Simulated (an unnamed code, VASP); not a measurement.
## Two plane-wave programs on NiClO

```
CELL_PARAMETERS angstrom
3.56047 0.00000 0.00000
0.00000 3.55063 0.00000
0.00000 0.00000 7.54387
ATOMIC_POSITIONS crystal
Ni 0.00000 0.50000 0.07000
Ni 0.50000 0.00000 0.93000
O 0.00000 0.00000 0.94000
O 0.50000 0.50000 0.06000
Cl 0.00000 0.00000 0.30000
Cl 0.50000 0.50000 0.70000
```

Alike in both runs: task single point; functional r2SCAN; k mesh 6 × 6 × 3; collinear spin.

|  | VASP | unnamed code |
| --- | --- | --- |
| version | VASP 6.6.1 | unnamed code |
| potentials or method | VASP PAW PBE potentials, release 64 (Ni, O, Cl) | PAW plane waves |
| plane-wave cutoff (eV) | 520 | 500 |
| occupations | fermi-dirac, width 0.1 eV | fermi-dirac |
| valence electrons in the cell | 46 | 62 |

|  | VASP | unnamed code | unnamed code less VASP |
| --- | --- | --- | --- |
| pressure (GPa) | 5.8 | 5.6 | -0.20 |
| traceless stress, the component that is largest in VASP (GPa) | 14.09 | 13.45 | -0.645 |
| rms of the force components (eV/Å) | 0.911 | 0.919 | +0.0087 |
| net moment per atom (μB) | 0.66 | 0.66 | -0.003 |
| size of the moment on the site where the two differ most (μB) | 1.30 | 1.28 | -0.019 |

VASP's potentials were made for PBE, not for r2SCAN. Site moments also hang on the region over which each program counts them. Atom by atom the forces differ by 0.014 eV/Å (rms over components). VASP's potentials hold 46 valence electrons a cell and the unnamed code's 62, so a difference there can come from the potentials and not from the codes. The unnamed code's warnings: stability check not made.
